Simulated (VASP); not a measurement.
# ZnAu in VASP: notebook

ZnAu is run at these levels: PBE; tasks: single point, relaxation of cell and atoms.

All numbers are computed with VASP 6.6.1; they aren't measurements. Logs are shortened: lines on timing, memory, paths and dates and some standing lists are left out, and cuts for length are marked.

## Step 1: The cell of the first run

It takes space group P4/mmm (No. 123, tetragonal). The conventional cell has a = 3.141 Å, b = 3.141 Å, c = 3.281 Å, α = 90.00°, β = 90.00°, γ = 90.00°. Within 3.6 Å of Zn (site symmetry 4/mmm) lie 8 Au at 2.76 Å and 6 Zn at 3.14 to 3.28 Å. Au (site symmetry 4/mmm) has 8 Zn at 2.76 Å and 6 Au at 3.14 to 3.28 Å within 3.6 Å.

## Step 2: Single point, PBE

Contents of INCAR:

```
  PREC = Accurate
  ENCUT = 520
  EDIFF = 1E-7
  ISMEAR = 0
  SIGMA = 0.1
  LREAL = F
  LASPH = T
  NELM = 80
  ALGO = Fast
  ISIF = 2
  LWAVE = F
  LCHARG = F
  GGA = PE
  NBANDS = 18
```

Contents of KPOINTS:

```
Automatic mesh
0
Gamma
  20 20 14
```

Contents of POSCAR:

```
ZnAu
1.0
    3.1408671898      0.0000000000      0.0000000000
    0.0000000000      3.1408671898      0.0000000000
    0.0000000000      0.0000000000      3.2808675423
Zn Au
1 1
Direct
    0.5000000000      0.5000000000      0.5000000000
    0.0000000000      0.0000000000      0.0000000000
```

Potentials or basis: VASP PAW PBE potentials, release 64 (Zn, Au).

Run with:

```sh
cat potpaw_PBE.64/Zn/POTCAR potpaw_PBE.64/Au/POTCAR > POTCAR
mpirun -np 1 vasp_std > vasp.out
```

OUTCAR:

```text
PREC = Accurate
   ENCUT = 520
   EDIFF = 1E-7
   ISMEAR = 0
   LREAL = F
   LASPH = T
   NELM = 80
   ISIF = 2
   GGA = PE

 ion  position               nearest neighbor table
   1  0.500  0.500  0.500-   2 2.76   2 2.76   2 2.76   2 2.76   2 2.76   2 2.76   2 2.76   2 2.76

   2  0.000  0.000  0.000-   1 2.76   1 2.76   1 2.76   1 2.76   1 2.76   1 2.76   1 2.76   1 2.76

  LATTYP: Found a simple tetragonal cell.
 ALAT       =     3.1408671898
 C/A-ratio  =     1.0445737894

  Lattice vectors:

 A1 = (   3.1408671898,   0.0000000000,   0.0000000000)
 A2 = (   0.0000000000,   3.1408671898,   0.0000000000)
 A3 = (   0.0000000000,   0.0000000000,   3.2808675423)

Analysis of symmetry for initial positions (statically):
=====================================================================
 Subroutine PRICEL returns:
 Original cell was already a primitive cell.

 Routine SETGRP: Setting up the symmetry group for a
 simple tetragonal supercell.

 Subroutine GETGRP returns: Found 16 space group operations
 (whereof 16 operations were pure point group operations)
 out of a pool of 16 trial point group operations.

The static configuration has the point symmetry D_4h.

Analysis of symmetry for dynamics (positions and initial velocities):
=====================================================================
 Subroutine PRICEL returns:
 Original cell was already a primitive cell.

 Routine SETGRP: Setting up the symmetry group for a
 simple tetragonal supercell.

 Subroutine GETGRP returns: Found 16 space group operations
 (whereof 16 operations were pure point group operations)
 out of a pool of 16 trial point group operations.

The dynamic configuration has the point symmetry D_4h.

 Subroutine INISYM returns: Found 16 space group operations
 (whereof 16 operations are pure point group operations),
 and found     1 'primitive' translations

----------------------------------------------------------------------------------------

                                     Primitive cell

  volume of cell :      32.3659

  direct lattice vectors                    reciprocal lattice vectors
     3.140867190  0.000000000  0.000000000     0.318383408  0.000000000  0.000000000
     0.000000000  3.140867190  0.000000000     0.000000000  0.318383408  0.000000000
     0.000000000  0.000000000  3.280867542     0.000000000  0.000000000  0.304797432

  length of vectors
     3.140867190  3.140867190  3.280867542     0.318383408  0.318383408  0.304797432

  position of ions in fractional coordinates (direct lattice)
     0.500000000  0.500000000  0.500000000
     0.000000000  0.000000000  0.000000000

  ion indices of the primitive-cell ions
   primitive index   ion index
                 1           1
                 2           2

----------------------------------------------------------------------------------------

 KPOINTS: Automatic mesh

Automatic generation of k-mesh.
 Grid dimensions read from file:
 generate k-points for:   20   20   14

 Generating k-lattice:

  Cartesian coordinates                     Fractional coordinates (reciprocal lattice)
     0.015919170  0.000000000  0.000000000     0.050000000  0.000000000  0.000000000
     0.000000000  0.015919170  0.000000000     0.000000000  0.050000000  0.000000000
     0.000000000  0.000000000  0.021771245     0.000000000  0.000000000  0.071428571

  Length of vectors
     0.015919170  0.015919170  0.021771245

  Shift w.r.t. Gamma in fractional coordinates (k-lattice)
     0.000000000  0.000000000  0.000000000

 Subroutine IBZKPT returns following result:
 ===========================================

 Found    528 irreducible k-points:

 Following reciprocal coordinates:
            Coordinates               Weight
  0.000000  0.000000  0.000000      1.000000
  0.050000  0.000000  0.000000      4.000000
  0.100000  0.000000  0.000000      4.000000
  0.150000  0.000000  0.000000      4.000000
  0.200000  0.000000  0.000000      4.000000
  0.250000  0.000000  0.000000      4.000000
[... 16 lines left out ...]
  0.150000  0.100000  0.000000      8.000000
  0.200000  0.100000  0.000000      8.000000
 [... further k-points ...]
   k-points           NKPTS =    528   k-points in BZ     NKDIM =    528   number of bands    NBANDS=     18
   number of dos      NEDOS =    301   number of ions     NIONS =      2
   total plane-waves  NPLWV =  13824
   dimension x,y,z NGX =    24 NGY =   24 NGZ =   24
   dimension x,y,z NGXF=    48 NGYF=   48 NGZF=   48
   ions per type =               1   1
   NGX,Y,Z   is equivalent  to a cutoff of  12.70, 12.70, 12.16 a.u.
   NGXF,Y,Z  is equivalent  to a cutoff of  25.41, 25.41, 24.32 a.u.
 SYSTEM =  unknown system
   PREC   = accura    normal or accurate (medium, high low for compatibility)
   ISTART =      0    job   : 0-new  1-cont  2-samecut
   ICHARG =      2    charge: 1-file 2-atom 10-const
   ISPIN  =      1    spin polarized calculation?
   LNONCOLLINEAR =      F non collinear calculations
   LSORBIT =      F    spin-orbit coupling
   LASPH  =      T    aspherical Exc in radial PAW
   ENCUT  =  520.0 eV  38.22 Ry    6.18 a.u.   5.84  5.84  6.10*2*pi/ulx,y,z
   NELM   =     80;   NELMIN=  2; NELMDL= -5     # of ELM steps
   EDIFF  = 0.1E-06   stopping-criterion for ELM
   LREAL  =      F    real-space projection
   EDIFFG = 0.1E-05   stopping-criterion for IOM
   NSW    =      0    number of steps for IOM
   IBRION =     -1    ionic relax: 0-MD 1-quasi-New 2-CG
   NFREE  =      0    steps in history (QN), initial steepest desc. (CG)
   ISIF   =      2    stress and relaxation
   ISYM   =      2    0-nonsym 1-usesym 2-fastsym
   POTIM  = 0.5000    time-step for ionic-motion
   TEBEG  =    0.0;   TEEND  =   0.0 temperature during run
   PSTRESS=    0.0 pullay stress
   NELECT =      23.0000    total number of electrons
   NUPDOWN=      -1.0000    fix difference up-down
   EMIN   =  10.00;   EMAX   =-10.00  energy-range for DOS
   EFERMI =   0.00;   METHOD = LEGACY
   ISMEAR =     0;   SIGMA  =   0.10  broadening in eV -4-tet -1-fermi 0-gaus
   EFERMI_NEDOS =   21; number of points for ismear=-14 and -15
   IALGO  =     68    algorithm
   IMIX   =      4    mixing-type and parameters
     AMIX     =   0.40;   BMIX     =  1.00
     AMIX_MAG =   1.60;   BMIX_MAG =  1.00
  volume/ion in A,a.u.               =      16.18       109.21
  Fermi-wavevector in a.u.,A,eV,Ry     =   1.460903  2.760707 29.038080  2.134239
  Thomas-Fermi vector in A             =   2.577298
   LORBIT       =      0    0 simple, 1 ext, 2 COOP (PROOUT), +10 PAW based schemes
   GGA     = PE    functional components
   LHFCALC =     F    Hartree Fock is set to
   AEXX    =    0.0000 exact exchange contribution
   IVDW    =     0    specifies the selected vdW correction
   LEPSILON=     F    determine dielectric tensor
   LRPA    =     F    only Hartree local field effects (RPA)
 non-spin polarized calculation
 RMM-DIIS sequential band-by-band and
 Gauss-broadening in eV      SIGMA  =   0.10
  energy-cutoff  :      520.00
  volume of cell :       32.37
 maximum number of plane-waves:       896
 NGX is ok and might be reduce to    24

 number of electron      22.9999991 magnetization

 Free energy of the ion-electron system (eV)
  ---------------------------------------------------
  ext. energy  EPLUGINS =         0.00000000
  ---------------------------------------------------
  free energy    TOTEN  =        -4.74999823 eV

  energy without entropy =       -4.74780783  energy(sigma->0) =       -4.74890303

 E-fermi :   6.6481     XC(G=0): -12.1633

 val. band max:        6.6145438214   @ k =   0.3500   0.2500   0.0000
 cond. band min:       6.6612524927   @ k =   0.3000   0.1000   0.0000
 fundamental gap:      0.0467086713
 Fermi energy:         6.6480746084

 k-point     1 :       0.0000    0.0000    0.0000
  band No.  band energies     occupation
      1      -3.6326      2.00000
      2      -1.3172      2.00000
      3      -1.3104      2.00000
      4      -0.7246      2.00000
      5      -0.7246      2.00000
      6      -0.6634      2.00000
[... 10 lines left out ...]
     17      18.7741      0.00000
     18      24.2993      0.00000

 k-point     2 :       0.0500    0.0000    0.0000
  band No.  band energies     occupation
      1      -3.5880      2.00000
      2      -1.3074      2.00000
      3      -1.2987      2.00000
      4      -0.7256      2.00000
      5      -0.7210      2.00000
      6      -0.6647      2.00000
[... 10 lines left out ...]
     17      18.9648      0.00000
     18      24.3000      0.00000

 k-point     3 :       0.1000    0.0000    0.0000
  band No.  band energies     occupation
      1      -3.4553      2.00000
      2      -1.2807      2.00000
      3      -1.2628      2.00000
      4      -0.7286      2.00000
      5      -0.7106      2.00000
      6      -0.6685      2.00000
[... 10 lines left out ...]
     17      19.6850      0.00000
     18      24.2604      0.00000

 k-point     4 :       0.1500    0.0000    0.0000
  band No.  band energies     occupation
      1      -3.2373      2.00000
      2      -1.2394      2.00000
      3      -1.2062      2.00000
      4      -0.7328      2.00000
      5      -0.6943      2.00000
      6      -0.6742      2.00000
[... 375 lines left out ...]
      4      -0.7540      2.00000
      5      -0.6821      2.00000
      6      -0.6736      2.00000
[... 10 lines left out ...]
     17      19.8307      0.00000
     18      24.1156      0.00000

 k-point    23 :       0.1500    0.1000    0.0000
  band No.  band energies     occupation
      1      -3.0673      2.00000
      2      -1.2016      2.00000
      3      -1.1693      2.00000
      4      -0.7674      2.00000
      5      -0.6785      2.00000
      6      -0.6652      2.00000
[... 10 lines left out ...]
     17      20.8029      0.00000
     18      23.2298      0.00000

 k-point    24 :       0.2000    0.1000    0.0000
  band No.  band energies     occupation
      1      -2.7770      2.00000
      2      -1.1528      2.00000
      3      -1.1013      2.00000
      4      -0.7781      2.00000
      5      -0.6826      2.00000
      6      -0.6503      2.00000
[... 10 lines left out ...]
     17      22.1486      0.00000
     18      22.2330      0.00000

 [... further k-points ...]

------------------------ aborting loop because EDIFF is reached ----------------------------------------

  FORCE on cell =-STRESS in cart. coord.  units (eV):
  Direction    XX          YY          ZZ          XY          YZ          ZX
  --------------------------------------------------------------------------------------
  -------------------------------------------------------------------------------------
  Total        0.0271694      0.0271694      0.0266369      0.0000000     -0.0000000      0.0000000
  in kB        1.3449381      1.3449381      1.3185776      0.0000000     -0.0000000      0.0000000
  external PRESSURE =       1.3361512 kB  Pullay stress =       0.0000000 kB

 VOLUME and BASIS-vectors are now :
 -----------------------------------------------------------------------------
  energy-cutoff  :      520.00
  volume of cell :       32.37
      direct lattice vectors                 reciprocal lattice vectors
     3.140867190  0.000000000  0.000000000     0.318383408  0.000000000  0.000000000
     0.000000000  3.140867190  0.000000000     0.000000000  0.318383408  0.000000000
     0.000000000  0.000000000  3.280867542     0.000000000  0.000000000  0.304797432

 POSITION                                       TOTAL-FORCE (eV/Angst)
 -----------------------------------------------------------------------------------
      1.57043      1.57043      1.64043         0.000000      0.000000      0.000000
      0.00000      0.00000      0.00000         0.000000      0.000000      0.000000
 -----------------------------------------------------------------------------------
    total drift:                                0.000000      0.000000     -0.000000

  FREE ENERGIE OF THE ION-ELECTRON SYSTEM (eV)
  ---------------------------------------------------
  free  energy   TOTEN  =        -4.7499982340 eV

  energy  without entropy=       -4.7478078254  energy(sigma->0) =       -4.74890303
```

Wall time 78 s (1 thread of Intel Xeon 6975P-C (Granite Rapids), shared host); peak memory 0.41 GiB.

Results:

```
Free energy            : -4.7500 eV
Pressure               : 0.1 GPa
Band gap on the k mesh : zero (an odd number of electrons rules out a gap without spin polarisation)
```

Caveat: spin-orbit coupling is left out, which moves the levels of the heavy elements.

(Part 1 of 3 ends here.)

The gap in the log of VASP goes by the Fermi energy; the results here count the filled bands.